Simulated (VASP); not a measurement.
# SiO2 (P2_12_12_1) in VASP: single point with PBE

Aim: the single point of SiO2 with PBE.

Program: VASP 6.6.1. These are calculated values, not measurements. Logs are shortened: lines on timing, memory, paths and dates and some standing lists are left out, and cuts for length are marked.

### Step 1. The cell of the first run

Symmetry: P2_12_12_1, No. 19, orthorhombic system. Conventional cell: a = 7.160 Å, b = 7.160 Å, c = 7.232 Å, α = 90.00°, β = 90.00°, γ = 90.00°. Si (site symmetry 1) has 4 O at 1.62 to 1.63 Å within 2.2 Å. Si (site symmetry 1) has 4 O at 1.62 to 1.63 Å within 2.2 Å. O (site symmetry 1) has 2 Si at 1.62 Å within 2.2 Å. Within 2.2 Å of O (site symmetry 1) lie 2 Si at 1.62 Å. O (site symmetry 1) has 2 Si at 1.62 to 1.63 Å within 2.2 Å. O (site symmetry 1) has 2 Si at 1.62 to 1.63 Å within 2.2 Å.

### Step 2. Single point, PBE (z stretched by +1 %, then relaxed in part)

INCAR reads:

```
  ALGO = Normal
  EDIFF = 1E-6
  ENCUT = 520
  GGA = PE
  ISIF = 2
  ISMEAR = -1
  LASPH = T
  LCHARG = F
  LREAL = Auto
  LWAVE = F
  NBANDS = 82
  NELM = 60
  PREC = Accurate
  SIGMA = 0.02
```

KPOINTS reads:

```
k-points
0
Gamma
  4 4 4
```

POSCAR reads:

```
SiO2
1.0
    7.1600000000      0.0000000000      0.0000000000
    0.0000000000      7.1600000000      0.0000000000
    0.0000000000      0.0000000000      7.2316000000
Si O
8 16
Direct
    0.2512223343      0.2507193196      0.2916888405
    0.2487776657      0.7492806804      0.7916888405
    0.7512223343      0.2492806804      0.7083111595
    0.7487776657      0.7507193196      0.2083111595
    1.0000045609      1.0425323733      1.0009729009
    0.4999954391     -0.0425323733      0.5009729009
    0.5000045609      0.4574676267     -0.0009729009
   -0.0000045609      0.5425323733      0.4990270991
    0.0792133924      0.1742610434      0.1662306221
    0.4207866076      0.8257389566      0.6662306221
    0.5792133924      0.3257389566      0.8337693779
    0.9207866076      0.6742610434      0.3337693779
    0.6709772328      0.5855929213      0.0747856996
    0.8290227672      0.4144070787      0.5747856996
    0.1709772328      0.9144070787      0.9252143004
    0.3290227672      0.0855929213      0.4252143004
    0.0767031562      0.6749281239      0.6650220836
    0.5767031562      0.8250718761      0.3349779164
    0.9232968438      0.1749281239      0.8349779164
    0.4232968438      0.3250718761      0.1650220836
    0.6733501278      0.0817671586      0.5776928009
    0.3266498722      0.5817671586      0.9223071991
    0.8266498722      0.9182328414      0.0776928009
    0.1733501278      0.4182328414      0.4223071991
```

Potentials or basis: VASP PAW PBE potentials, release 64 (Si, O).

Started as:

```sh
cat potpaw_PBE.64/Si/POTCAR potpaw_PBE.64/O/POTCAR > POTCAR
mpirun -np 1 vasp_std > vasp.out
```

OUTCAR:

```text
EDIFF = 1E-6
   ENCUT = 520
   GGA = PE
   ISIF = 2
   ISMEAR = -1
   LASPH = T
   LREAL = Auto
   NELM = 60
   PREC = Accurate

 ion  position               nearest neighbor table
   1  0.251  0.251  0.292-   9 1.62  20 1.62  16 1.62  24 1.63   7 3.14   8 3.14   6 3.14   5 3.14

   2  0.249  0.749  0.792-  10 1.62  17 1.62  15 1.62  22 1.63   8 3.14   7 3.14   5 3.14   6 3.14

   3  0.751  0.249  0.708-  11 1.62  19 1.62  14 1.62  21 1.63   5 3.14   6 3.14   8 3.14   7 3.14
[... 13 lines left out ...]
  11  0.579  0.326  0.834-   7 1.62   3 1.62
  12  0.921  0.674  0.334-   8 1.62   4 1.62
  13  0.671  0.586  0.075-   7 1.62   4 1.62
  14  0.829  0.414  0.575-   8 1.62   3 1.62
[... 8 lines left out ...]
  23  0.827  0.918  0.078-   5 1.62   4 1.63
  24  0.173  0.418  0.422-   8 1.62   1 1.63

  LATTYP: Found a simple tetragonal cell.
 ALAT       =     7.1600000000
 C/A-ratio  =     1.0100000000

  Lattice vectors:

 A1 = (   7.1600000000,   0.0000000000,   0.0000000000)
 A2 = (   0.0000000000,   7.1600000000,   0.0000000000)
 A3 = (   0.0000000000,   0.0000000000,   7.2316000000)

Analysis of symmetry for initial positions (statically):
=====================================================================
 Subroutine PRICEL returns:
 Original cell was already a primitive cell.

 Routine SETGRP: Setting up the symmetry group for a
 simple tetragonal supercell.

 Subroutine GETGRP returns: Found  4 space group operations
 (whereof  1 operations were pure point group operations)
 out of a pool of 16 trial point group operations.

The static configuration has the point symmetry C_1 .
 The point group associated with its full space group is D_2 .

Analysis of symmetry for dynamics (positions and initial velocities):
=====================================================================
 Subroutine PRICEL returns:
 Original cell was already a primitive cell.

 Routine SETGRP: Setting up the symmetry group for a
 simple tetragonal supercell.

 Subroutine GETGRP returns: Found  4 space group operations
 (whereof  1 operations were pure point group operations)
 out of a pool of 16 trial point group operations.

The dynamic configuration has the point symmetry C_1 .
 The point group associated with its full space group is D_2 .

 Subroutine INISYM returns: Found  4 space group operations
 (whereof  1 operations are pure point group operations),
 and found     1 'primitive' translations

[... 143 lines left out ...]
   NFREE  =      0    steps in history (QN), initial steepest desc. (CG)
   ISIF   =      2    stress and relaxation
   ISYM   =      2    0-nonsym 1-usesym 2-fastsym
   POTIM  = 0.5000    time-step for ionic-motion
   TEBEG  =    0.0;   TEEND  =   0.0 temperature during run
   PSTRESS=    0.0 pullay stress
   NELECT =     128.0000    total number of electrons
   NUPDOWN=      -1.0000    fix difference up-down
   EMIN   =  10.00;   EMAX   =-10.00  energy-range for DOS
   EFERMI =   0.00;   METHOD = LEGACY
   ISMEAR =    -1;   SIGMA  =   0.02  broadening in eV -4-tet -1-fermi 0-gaus
   EFERMI_NEDOS =   21; number of points for ismear=-14 and -15
   IALGO  =     38    algorithm
   IMIX   =      4    mixing-type and parameters
     AMIX     =   0.40;   BMIX     =  1.00
     AMIX_MAG =   1.60;   BMIX_MAG =  1.00
  volume/ion in A,a.u.               =      15.45       104.24
  Fermi-wavevector in a.u.,A,eV,Ry     =   1.148483  2.170319 17.946273  1.319014
  Thomas-Fermi vector in A             =   2.285158
   LORBIT       =      0    0 simple, 1 ext, 2 COOP (PROOUT), +10 PAW based schemes
   GGA     = PE    functional components
   LHFCALC =     F    Hartree Fock is set to
   AEXX    =    0.0000 exact exchange contribution
   IVDW    =     0    specifies the selected vdW correction
   LEPSILON=     F    determine dielectric tensor
   LRPA    =     F    only Hartree local field effects (RPA)
 non-spin polarized calculation
  energy-cutoff  :      520.00
  volume of cell :      370.73
 maximum number of plane-waves:     10004
 NGX is ok and might be reduce to    54
   NGX = 27   NGY = 27   NGZ = 27

 number of electron     127.9999978 magnetization

 Free energy of the ion-electron system (eV)
  ---------------------------------------------------
  ext. energy  EPLUGINS =         0.00000000
  ---------------------------------------------------
  free energy    TOTEN  =      -189.91392678 eV

  energy without entropy =     -189.91392678  energy(sigma->0) =     -189.91392678

 E-fermi :   0.0401     XC(G=0):  -8.0429

 val. band max:       -0.3664765960   @ k =   0.0000   0.0000   0.0000
 cond. band min:       5.1371298752   @ k =   0.0000   0.0000   0.0000
 fundamental gap:      5.5036064711
 Fermi energy:         0.0400838487

 k-point     1 :       0.0000    0.0000    0.0000
  band No.  band energies     occupation
      1     -19.6732      2.00000
      2     -18.8206      2.00000
      3     -18.8205      2.00000
      4     -18.8012      2.00000
      5     -18.7916      2.00000
      6     -18.7905      2.00000
[... 1885 lines left out ...]
     75       9.0736      0.00000
     76       9.0736      0.00000

 [... further k-points ...]

 [bands above 76 left out]

------------------------ aborting loop because EDIFF is reached ----------------------------------------

  FORCE on cell =-STRESS in cart. coord.  units (eV):
  Direction    XX          YY          ZZ          XY          YZ          ZX
  --------------------------------------------------------------------------------------
  -------------------------------------------------------------------------------------
  Total       -0.8848509      0.7230841     -0.5337823      0.0000000      0.0000000      0.0000000
  in kB       -3.8240206      3.1249205     -2.3068231      0.0000000      0.0000000      0.0000000
  external PRESSURE =      -1.0019744 kB  Pullay stress =       0.0000000 kB

 VOLUME and BASIS-vectors are now :
 -----------------------------------------------------------------------------
  energy-cutoff  :      520.00
  volume of cell :      370.73
      direct lattice vectors                 reciprocal lattice vectors
     7.160000000  0.000000000  0.000000000     0.139664804  0.000000000  0.000000000
     0.000000000  7.160000000  0.000000000     0.000000000  0.139664804  0.000000000
     0.000000000  0.000000000  7.231600000     0.000000000  0.000000000  0.138281985

 POSITION                                       TOTAL-FORCE (eV/Angst)
 -----------------------------------------------------------------------------------
      1.79875      1.79515      2.10938        -0.004959     -0.001184      0.021636
      1.78125      5.36485      5.72518         0.004959      0.001184      0.021636
      5.37875      1.78485      5.12222        -0.004959      0.001184     -0.021636
      5.36125      5.37515      1.50642         0.004959     -0.001184     -0.021636
      0.00003      0.30453      0.00704         0.007707      0.002652     -0.000632
      3.57997      6.85547      3.62284        -0.007707     -0.002652     -0.000632
[... 16 lines left out ...]
      5.91881      6.57455      0.56184         0.010687      0.000346      0.004769
      1.24119      2.99455      3.05396        -0.010687      0.000346     -0.004769
 -----------------------------------------------------------------------------------
    total drift:                               -0.000000     -0.000000      0.000000

  FREE ENERGIE OF THE ION-ELECTRON SYSTEM (eV)
  ---------------------------------------------------
  free  energy   TOTEN  =      -189.9139267755 eV

  energy  without entropy=     -189.9139267755  energy(sigma->0) =     -189.91392678
```

OSZICAR:

```text
N       E                     dE             d eps       ncg     rms          rms(c)
DAV:   1     0.891792301974E+03    0.89179E+03   -0.65015E+04  4428   0.141E+03
DAV:   2    -0.137079362929E+03   -0.10289E+04   -0.10011E+04  5578   0.332E+02
DAV:   3    -0.214499830866E+03   -0.77420E+02   -0.77068E+02  5320   0.985E+01
DAV:   4    -0.215758547851E+03   -0.12587E+01   -0.12553E+01  5368   0.135E+01
DAV:   5    -0.215788057400E+03   -0.29510E-01   -0.29477E-01  5304   0.197E+00    0.408E+01
DAV:   6    -0.189860440975E+03    0.25928E+02   -0.11120E+02  5228   0.348E+01    0.189E+01
DAV:   7    -0.189908314127E+03   -0.47873E-01   -0.29825E+00  5736   0.528E+00    0.709E+00
DAV:   8    -0.189887248647E+03    0.21065E-01   -0.14827E-01  5254   0.177E+00    0.272E+00
DAV:   9    -0.189908753891E+03   -0.21505E-01   -0.78483E-02  5264   0.125E+00    0.542E-01
DAV:  10    -0.189914165194E+03   -0.54113E-02   -0.10336E-02  5032   0.354E-01    0.180E-01
DAV:  11    -0.189913894659E+03    0.27053E-03   -0.33275E-03  5296   0.211E-01    0.295E-02
DAV:  12    -0.189913918110E+03   -0.23451E-04   -0.79698E-05  5320   0.343E-02    0.277E-02
DAV:  13    -0.189913925849E+03   -0.77382E-05   -0.23811E-05  5032   0.178E-02    0.480E-03
DAV:  14    -0.189913926775E+03   -0.92684E-06   -0.58170E-07  3640   0.329E-03
   1 F= -.18991393E+03 E0= -.18991393E+03  d E =-.222080E-10
```

It took 32 min on 1 thread of Oxide Virtual Turin-like, shared host; peak memory 0.67 GiB.

What came out:

| Quantity | Value |
| --- | --- |
| Free energy | -189.9139 eV |
| Pressure | -0.1 GPa |
| Largest force | 0.022 eV/Å |
| Band gap on the k mesh | 5.50 eV |

Forces on the atoms (eV/Å):
```
Si  -0.005 -0.001  0.022
Si   0.005  0.001  0.022
Si  -0.005  0.001 -0.022
Si   0.005 -0.001 -0.022
Si   0.008  0.003 -0.001
Si  -0.008 -0.003 -0.001
Si   0.008 -0.003  0.001
Si  -0.008  0.003  0.001
O    0.012  0.004  0.004
O   -0.012 -0.004  0.004
O    0.012 -0.004 -0.004
O   -0.012  0.004 -0.004
O   -0.012 -0.003  0.008
O    0.012  0.003  0.008
O   -0.012  0.003 -0.008
O    0.012 -0.003 -0.008
O    0.013 -0.005 -0.001
O    0.013  0.005  0.001
O   -0.013 -0.005  0.001
O   -0.013  0.005 -0.001
O   -0.011  0.000  0.005
O    0.011  0.000 -0.005
O    0.011  0.000  0.005
O   -0.011  0.000 -0.005
```

Levels at points of the mesh, in eV from the valence-band top:
```tsv
k point	band 61	band 62	band 63	band 64	band 65	band 66	band 67	band 68
(0.00, 0.00, 0.00)	-0.54	-0.23	-0.22	0.00	5.50	8.47	8.50	8.56
(0.50, 0.00, 0.00)	-0.47	-0.47	-0.39	-0.39	6.68	6.68	9.00	9.00
(0.00, 0.50, 0.00)	-0.46	-0.46	-0.30	-0.30	6.65	6.65	8.68	8.68
(0.50, 0.50, 0.00)	-0.26	-0.26	-0.26	-0.26	7.49	7.49	7.49	7.49
(0.00, 0.00, 0.50)	-0.43	-0.43	-0.29	-0.29	6.64	6.64	8.70	8.70
(0.50, 0.00, 0.50)	-0.27	-0.27	-0.27	-0.27	7.47	7.47	7.48	7.48
(0.00, 0.50, 0.50)	-0.43	-0.43	-0.42	-0.42	7.46	7.46	7.46	7.46
(0.50, 0.50, 0.50)	-0.15	-0.15	-0.15	-0.15	7.69	7.69	7.69	7.69
```

Caveat: the cell differs from its parent crystal (z stretched by +1 %, then relaxed in part).
